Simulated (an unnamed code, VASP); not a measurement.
## One calculation of TiSe, two programs

POSCAR

```
TiSe
1.0
    3.4034008100      0.0000000000      0.0000000000
    0.0000000000      3.4034008100      0.0000000000
    0.0000000000      0.0000000000      3.4034008100
Ti Se
1 1
Direct
    0.0000000000      0.0000000000      0.0000000000
    0.5000000000      0.5000000000      0.5000000000
```

The input INCAR.step1:

```
PREC = Accurate
ENCUT = 520
EDIFF = 1E-5
ISMEAR = -1
SIGMA = 0.05
LREAL = F
LASPH = T
NELM = 80
ALGO = Normal
ISIF = 2
LWAVE = T
NBANDS = 16
GGA = PE
```

INCAR.step2

```
PREC = Accurate
ENCUT = 520
EDIFF = 1E-6
ISMEAR = -1
SIGMA = 0.05
LREAL = F
LASPH = T
NELM = 80
ALGO = Normal
ISIF = 2
LWAVE = F
LCHARG = T
GGA = PE
LHFCALC = T
AEXX = 0.25
HFSCREEN = 0.2
PRECFOCK = Normal
LELF = T
LVHAR = T
NBANDS = 16
ISTART = 1
```

The input KPOINTS:

```
Automatic mesh
0
Gamma
  4 4 4
```

File input:

```
crystal:
  lattice:
    - [3.40340081, 0.0, 0.0]
    - [0.0, 3.40340081, 0.0]
    - [0.0, 0.0, 3.40340081]
  atoms:
    - { symbol: Ti, position: [0.0, 0.0, 0.0] }
    - { symbol: Se, position: [0.5, 0.5, 0.5] }
hamiltonian:
  xc: { exchange: pbe, correlation: pbe, exx: { coeff: 0.25, omega: 0.2 } }
  pseudopotentials: { kind: paw }
kpoints:
  mp_grid: { grid: [4, 4, 4] }
scf:
  occupations: { method: fermi_dirac, width: 0.05 }
output:
  forces: true
  stress: true
  eigenvalues: true
  write_density: true
  write_potential: true
  elf: true
  volumetric_format: npy
```

Alike in both runs: task single point; functional PBE-based screened hybrid with a share of 0.25 of exact exchange and HFSCREEN = 0.2; k mesh 4 × 4 × 4; occupations fermi-dirac, width 0.05 eV; no spin polarisation.

```csv
,VASP,unnamed code
version,VASP 6.6.1,unnamed code
potentials or method,"VASP PAW PBE potentials, release 64 (Ti_sv, Se)",unnamed-code PAW
plane-wave cutoff (eV),520,420
valence electrons in the cell,18,28
```

|  | VASP | unnamed code | unnamed code less VASP |
| --- | --- | --- | --- |
| gap on the k mesh at the Fermi level (eV) | none | none | - |
| pressure (GPa) | -16.4 | -16.2 | +0.14 |

VASP's potentials were made for PBE, not for PBE-based screened hybrid. A gap of «none» marks a metal or a gap that the smearing closes. VASP's potentials hold 18 valence electrons a cell and the unnamed code's 28, so a difference there can come from the potentials and not from the codes.

The k mesh is coarse, so the values compare programs but aren't converged.

Time and hardware:

- unnamed code: 17 s of wall time on 1 NVIDIA H100 GPU, with 2 threads of an AMD EPYC 7R13 (Zen 3).

Each run was timed once on a shared host, so it is rough. A run may also have computed things that aren't shown. The unnamed code was a development build. These times show the scale of the cost.
